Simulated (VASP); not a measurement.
# Pb (Fm-3m) in VASP: single point with PBE

Aim: the single point of Pb with PBE.

Everything below comes from runs of VASP 6.6.1. Logs are shortened: lines on timing, memory, paths and dates and some standing lists are left out, and cuts for length are marked.

### Step 1. The cell of the first run

It takes space group Fm-3m (No. 225, cubic). The conventional cell has a = 5.041 Å, b = 5.041 Å, c = 5.041 Å, α = 90.00°, β = 90.00°, γ = 90.00°. Within 4.7 Å of Pb (site symmetry m-3m) lie 12 Pb at 3.56 Å.

### Step 2. Single point, PBE

Contents of INCAR:

```
PREC = Accurate
ENCUT = 500
EDIFF = 1E-6
ISMEAR = 0
SIGMA = 0.1
LREAL = False
LASPH = True
NELM = 120
ALGO = Normal
ISIF = 2
LWAVE = False
LCHARG = False
GGA = PE
NBANDS = 13
GGA_COMPAT = False
```

Contents of KPOINTS:

```
regular mesh
0
Gamma
  14 14 14
```

Contents of POSCAR:

```
Pb
1.0
    0.0000000000      2.5204813250      2.5204813250
    2.5204813250      0.0000000000      2.5204813250
    2.5204813250      2.5204813250      0.0000000000
Pb
1
Direct
    0.0000000000      0.0000000000      0.0000000000
```

Potentials or basis: VASP PAW PBE potentials, release 64 (Pb_d).

Run with:

```sh
cat potpaw_PBE.64/Pb_d/POTCAR > POTCAR
mpirun -np 1 vasp_std > vasp.out
```

OUTCAR:

```text
PREC = Accurate
   ENCUT = 500
   EDIFF = 1E-6
   ISMEAR = 0
   LREAL = False
   LASPH = True
   NELM = 120
   ISIF = 2
   GGA = PE

 ion  position               nearest neighbor table
   1  0.000  0.000  0.000-

  LATTYP: Found a face centered cubic cell.
 ALAT       =     5.0409626500

  Lattice vectors:

 A1 = (   0.0000000000,   2.5204813250,   2.5204813250)
 A2 = (   2.5204813250,   0.0000000000,   2.5204813250)
 A3 = (   2.5204813250,   2.5204813250,   0.0000000000)

Analysis of symmetry for initial positions (statically):
=====================================================================
 Subroutine PRICEL returns:
 Original cell was already a primitive cell.

 Routine SETGRP: Setting up the symmetry group for a
 face centered cubic supercell.

 Subroutine GETGRP returns: Found 48 space group operations
 (whereof 48 operations were pure point group operations)
 out of a pool of 48 trial point group operations.

The static configuration has the point symmetry O_h .

Analysis of symmetry for dynamics (positions and initial velocities):
=====================================================================
 Subroutine PRICEL returns:
 Original cell was already a primitive cell.

 Routine SETGRP: Setting up the symmetry group for a
 face centered cubic supercell.

 Subroutine GETGRP returns: Found 48 space group operations
 (whereof 48 operations were pure point group operations)
 out of a pool of 48 trial point group operations.

The dynamic configuration has the point symmetry O_h .

 Subroutine INISYM returns: Found 48 space group operations
 (whereof 48 operations are pure point group operations),
 and found     1 'primitive' translations

----------------------------------------------------------------------------------------

                                     Primitive cell

  volume of cell :      32.0244

  direct lattice vectors                    reciprocal lattice vectors
     0.000000000  2.520481325  2.520481325    -0.198374808  0.198374808  0.198374808
     2.520481325  0.000000000  2.520481325     0.198374808 -0.198374808  0.198374808
     2.520481325  2.520481325  0.000000000     0.198374808  0.198374808 -0.198374808

  length of vectors
     3.564498874  3.564498874  3.564498874     0.343595247  0.343595247  0.343595247

  position of ions in fractional coordinates (direct lattice)
     0.000000000  0.000000000  0.000000000

  ion indices of the primitive-cell ions
   primitive index   ion index
                 1           1

----------------------------------------------------------------------------------------

 KPOINTS: regular mesh

Automatic generation of k-mesh.
 Grid dimensions read from file:
 generate k-points for:   14   14   14

 Generating k-lattice:

  Cartesian coordinates                     Fractional coordinates (reciprocal lattice)
    -0.014169629  0.014169629  0.014169629     0.071428571  0.000000000  0.000000000
     0.014169629 -0.014169629  0.014169629     0.000000000  0.071428571  0.000000000
     0.014169629  0.014169629 -0.014169629     0.000000000  0.000000000  0.071428571

  Length of vectors
     0.024542518  0.024542518  0.024542518

  Shift w.r.t. Gamma in fractional coordinates (k-lattice)
     0.000000000  0.000000000  0.000000000

 Subroutine IBZKPT returns following result:
 ===========================================

 Found    104 irreducible k-points:

 Following reciprocal coordinates:
            Coordinates               Weight
  0.000000  0.000000  0.000000      1.000000
  0.071429  0.000000  0.000000      8.000000
  0.142857  0.000000  0.000000      8.000000
  0.214286  0.000000  0.000000      8.000000
  0.285714  0.000000  0.000000      8.000000
  0.357143  0.000000  0.000000      8.000000
[... 16 lines left out ...]
  0.214286  0.142857  0.000000     24.000000
  0.285714  0.142857  0.000000     24.000000
 [... further k-points ...]
   k-points           NKPTS =    104   k-points in BZ     NKDIM =    104   number of bands    NBANDS=     13
   number of dos      NEDOS =    301   number of ions     NIONS =      1
   total plane-waves  NPLWV =  21952
   dimension x,y,z NGX =    28 NGY =   28 NGZ =   28
   dimension x,y,z NGXF=    56 NGYF=   56 NGZF=   56
   ions per type =               1
   NGX,Y,Z   is equivalent  to a cutoff of  13.06, 13.06, 13.06 a.u.
   NGXF,Y,Z  is equivalent  to a cutoff of  26.12, 26.12, 26.12 a.u.
 SYSTEM =  unknown system
   PREC   = accura    normal or accurate (medium, high low for compatibility)
   ISTART =      0    job   : 0-new  1-cont  2-samecut
   ICHARG =      2    charge: 1-file 2-atom 10-const
   ISPIN  =      1    spin polarized calculation?
   LNONCOLLINEAR =      F non collinear calculations
   LSORBIT =      F    spin-orbit coupling
   LASPH  =      T    aspherical Exc in radial PAW
   ENCUT  =  500.0 eV  36.75 Ry    6.06 a.u.   6.50  6.50  6.50*2*pi/ulx,y,z
   NELM   =    120;   NELMIN=  2; NELMDL= -5     # of ELM steps
   EDIFF  = 0.1E-05   stopping-criterion for ELM
   LREAL  =      F    real-space projection
   EDIFFG = 0.1E-04   stopping-criterion for IOM
   NSW    =      0    number of steps for IOM
   IBRION =     -1    ionic relax: 0-MD 1-quasi-New 2-CG
   NFREE  =      0    steps in history (QN), initial steepest desc. (CG)
   ISIF   =      2    stress and relaxation
   ISYM   =      2    0-nonsym 1-usesym 2-fastsym
   POTIM  = 0.5000    time-step for ionic-motion
   TEBEG  =    0.0;   TEEND  =   0.0 temperature during run
   PSTRESS=    0.0 pullay stress
   NELECT =      14.0000    total number of electrons
   NUPDOWN=      -1.0000    fix difference up-down
   EMIN   =  10.00;   EMAX   =-10.00  energy-range for DOS
   EFERMI =   0.00;   METHOD = LEGACY
   ISMEAR =     0;   SIGMA  =   0.10  broadening in eV -4-tet -1-fermi 0-gaus
   EFERMI_NEDOS =   21; number of points for ismear=-14 and -15
   IALGO  =     38    algorithm
   IMIX   =      4    mixing-type and parameters
     AMIX     =   0.40;   BMIX     =  1.00
     AMIX_MAG =   1.60;   BMIX_MAG =  1.00
  volume/ion in A,a.u.               =      32.02       216.11
  Fermi-wavevector in a.u.,A,eV,Ry     =   1.242484  2.347954 21.004207  1.543766
  Thomas-Fermi vector in A             =   2.376836
   LORBIT       =      0    0 simple, 1 ext, 2 COOP (PROOUT), +10 PAW based schemes
   GGA     = PE    functional components
   LHFCALC =     F    Hartree Fock is set to
   AEXX    =    0.0000 exact exchange contribution
   IVDW    =     0    specifies the selected vdW correction
   LEPSILON=     F    determine dielectric tensor
   LRPA    =     F    only Hartree local field effects (RPA)
 non-spin polarized calculation
 Gauss-broadening in eV      SIGMA  =   0.10
  energy-cutoff  :      500.00
  volume of cell :       32.02
 maximum number of plane-waves:       869
 NGX is ok and might be reduce to    28

 number of electron      14.0000003 magnetization

 Free energy of the ion-electron system (eV)
  ---------------------------------------------------
  ext. energy  EPLUGINS =         0.00000000
  ---------------------------------------------------
  free energy    TOTEN  =        -3.56891600 eV

  energy without entropy =       -3.56663491  energy(sigma->0) =       -3.56777545

 E-fermi :   6.6921     XC(G=0):  -9.9255

 val. band max:        6.6855153406   @ k =   0.3571   0.2857   0.0000
 cond. band min:       6.7402943466   @ k =  -0.2857   0.2857   0.0714
 fundamental gap:      0.0547790060
 Fermi energy:         6.6920714087

 k-point     1 :       0.0000    0.0000    0.0000
  band No.  band energies     occupation
      1     -10.3512      2.00000
      2     -10.3512      2.00000
      3     -10.3512      2.00000
      4     -10.2331      2.00000
      5     -10.2331      2.00000
      6      -4.7102      2.00000
      7      13.6789      0.00000
      8      13.6789      0.00000
      9      13.6789      0.00000
     10      16.4093      0.00000
     11      17.3348      0.00000
     12      18.7771      0.00000
     13      18.7771      0.00000

 k-point     2 :       0.0714    0.0000    0.0000
  band No.  band energies     occupation
      1     -10.3511      2.00000
      2     -10.3449      2.00000
      3     -10.3449      2.00000
      4     -10.2335      2.00000
      5     -10.2335      2.00000
      6      -4.6175      2.00000
      7      12.5437      0.00000
      8      13.5630      0.00000
      9      13.5630      0.00000
     10      16.1304      0.00000
     11      17.9164      0.00000
     12      18.9845      0.00000
     13      18.9845      0.00000

 k-point     3 :       0.1429    0.0000    0.0000
  band No.  band energies     occupation
      1     -10.3515      2.00000
      2     -10.3305      2.00000
      3     -10.3305      2.00000
      4     -10.2310      2.00000
      5     -10.2310      2.00000
      6      -4.3398      2.00000
      7      10.4850      0.00000
      8      13.2680      0.00000
      9      13.2680      0.00000
     10      15.7689      0.00000
     11      18.8779      0.00000
     12      19.4403      0.00000
     13      19.4508      0.00000

 k-point     4 :       0.2143    0.0000    0.0000
  band No.  band energies     occupation
      1     -10.3535      2.00000
      2     -10.3209      2.00000
      3     -10.3209      2.00000
      4     -10.2160      2.00000
      5     -10.2160      2.00000
      6      -3.8805      2.00000
      7       8.3679      0.00000
      8      12.8960      0.00000
      9      12.8960      0.00000
     10      15.5097      0.00000
     11      18.4012      0.00000
     12      19.0226      0.00000
     13      19.0226      0.00000

 k-point     5 :       0.2857    0.0000    0.0000
  band No.  band energies     occupation
      1     -10.3576      2.00000
      2     -10.3233      2.00000
      3     -10.3233      2.00000
      4     -10.1859      2.00000
      5     -10.1859      2.00000
      6      -3.2533      2.00000
      7       6.3899      1.99998
      8      12.5313      0.00000
      9      12.5313      0.00000
     10      15.3770      0.00000
     11      17.5077      0.00000
     12      18.4051      0.00000
     13      18.4051      0.00000
[... 257 lines left out ...]
 k-point    22 :       0.1429    0.1429    0.0000
  band No.  band energies     occupation
      1     -10.3769      2.00000
      2     -10.3041      2.00000
      3     -10.3041      2.00000
      4     -10.2608      2.00000
      5     -10.2134      2.00000
      6      -4.2166      2.00000
      7      11.2902      0.00000
      8      12.0956      0.00000
      9      12.0956      0.00000
     10      15.1425      0.00000
     11      16.9864      0.00000
     12      20.6017      0.00000
     13      20.9280      0.00000

 k-point    23 :       0.2143    0.1429    0.0000
  band No.  band energies     occupation
      1     -10.3846      2.00000
      2     -10.2906      2.00000
      3     -10.2844      2.00000
      4     -10.2645      2.00000
      5     -10.1998      2.00000
      6      -3.8792      2.00000
      7       9.7080      0.00000
      8      11.5750      0.00000
      9      11.8288      0.00000
     10      15.1444      0.00000
     11      16.1403      0.00000
     12      20.3277      0.00000
     13      21.3722      0.00000

 k-point    24 :       0.2857    0.1429    0.0000
  band No.  band energies     occupation
      1     -10.3844      2.00000
      2     -10.3013      2.00000
      3     -10.2779      2.00000
      4     -10.2415      2.00000
      5     -10.1737      2.00000
      6      -3.3662      2.00000
      7       7.8011      0.00000
      8      11.1838      0.00000
      9      11.3674      0.00000
     10      14.9739      0.00000
     11      16.4716      0.00000
     12      19.8795      0.00000
     13      20.7754      0.00000

 [... further k-points ...]

------------------------ aborting loop because EDIFF is reached ----------------------------------------

  FORCE on cell =-STRESS in cart. coord.  units (eV):
  Direction    XX          YY          ZZ          XY          YZ          ZX
  --------------------------------------------------------------------------------------
  -------------------------------------------------------------------------------------
  Total       -0.0082887     -0.0082887     -0.0082887     -0.0000000      0.0000000      0.0000000
  in kB       -0.4146856     -0.4146856     -0.4146856     -0.0000000      0.0000000      0.0000000
  external PRESSURE =      -0.4146856 kB  Pullay stress =       0.0000000 kB

 VOLUME and BASIS-vectors are now :
 -----------------------------------------------------------------------------
  energy-cutoff  :      500.00
  volume of cell :       32.02
      direct lattice vectors                 reciprocal lattice vectors
     0.000000000  2.520481325  2.520481325    -0.198374808  0.198374808  0.198374808
     2.520481325  0.000000000  2.520481325     0.198374808 -0.198374808  0.198374808
     2.520481325  2.520481325  0.000000000     0.198374808  0.198374808 -0.198374808

 POSITION                                       TOTAL-FORCE (eV/Angst)
 -----------------------------------------------------------------------------------
      0.00000      0.00000      0.00000         0.000000     -0.000000      0.000000
 -----------------------------------------------------------------------------------
    total drift:                               -0.000000     -0.000000     -0.000000

  FREE ENERGIE OF THE ION-ELECTRON SYSTEM (eV)
  ---------------------------------------------------
  free  energy   TOTEN  =        -3.5689159973 eV

  energy  without entropy=       -3.5666349063  energy(sigma->0) =       -3.56777545
```

Wall time 16 s (1 thread of Intel Xeon 8481C, shared host); peak memory 0.18 GiB.

What came out:

* Free energy: -3.5689 eV
* Pressure: 0.0 GPa
* Band gap on the k mesh: zero (bands 7 and 8 overlap by 8.44 eV)

Levels at points of the mesh, in eV from the Fermi level:
| k point | band 4 | band 5 | band 6 | band 7 | band 8 | band 9 | band 10 | band 11 |
| --- | --- | --- | --- | --- | --- | --- | --- | --- |
| (0.00, 0.00, 0.00) | -16.93 | -16.93 | -11.40 | 6.99 | 6.99 | 6.99 | 9.72 | 10.64 |
| (0.50, 0.00, 0.00) | -16.81 | -16.81 | -8.09 | -3.95 | 5.28 | 5.28 | 8.99 | 9.19 |
| (0.50, 0.50, 0.00) | -16.78 | -16.78 | -6.80 | -3.07 | 1.98 | 1.98 | 5.22 | 6.48 |

Caveat: spin-orbit coupling is left out, which moves the levels of the heavy elements.

The gap in the log of VASP goes by the Fermi energy; the results here count the filled bands.